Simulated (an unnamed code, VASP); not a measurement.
**C: VASP beside the unnamed code**

```
C
1.0
     0.00000    1.76572    1.76572
     1.76572    0.00000    1.76572
     1.76572    1.76572    0.00000
C
2
Direct
  0.00000 0.00000 0.00000
  0.25000 0.25000 0.25000
```

Alike in both runs: functional LDA; k mesh 12 × 12 × 12; occupations gaussian, width 0.02 eV; no spin polarisation.

The unnamed code relaxed the structure, and its values are those at the end. VASP's run is a single point on that final structure, the one shown.

```csv
,VASP,unnamed code
version,VASP 6.6.1,unnamed code
potentials or method,"VASP PAW LDA potentials, release 64 (C_h)","scalar-relativistic, plane waves, PAW"
plane-wave cutoff (eV),1300,420
valence electrons in the cell,8,8
```

|  | VASP | unnamed code | unnamed code less VASP |
| --- | --- | --- | --- |
| gap on the k mesh at the Fermi level (eV) | 4.20 | 4.20 | +0.002 |
| least direct gap on the mesh (eV) | 5.63 | 5.62 | -0.004 |
| pressure (GPa) | 1.0 | 0.0 | -1.03 |

The unnamed code warns that its potentials were made for another functional, while VASP's fit it. LDA's correlation is that of Perdew and Zunger in VASP and of Perdew and Wang (1992) in the unnamed code.

Run times:

- unnamed code: 1 s of wall time on 2 threads of an AMD EPYC 7R13 (Zen 3), started by `dft run input.yaml --threads 2 --pin off --max-ram 22528MiB --backend cpu --events-out ev --progress --plain --runs-dir out`.

Each run was timed once on a shared host, so it is rough. The unnamed code's time covers its whole relaxation, of 4 steps. The unnamed code was a development build.
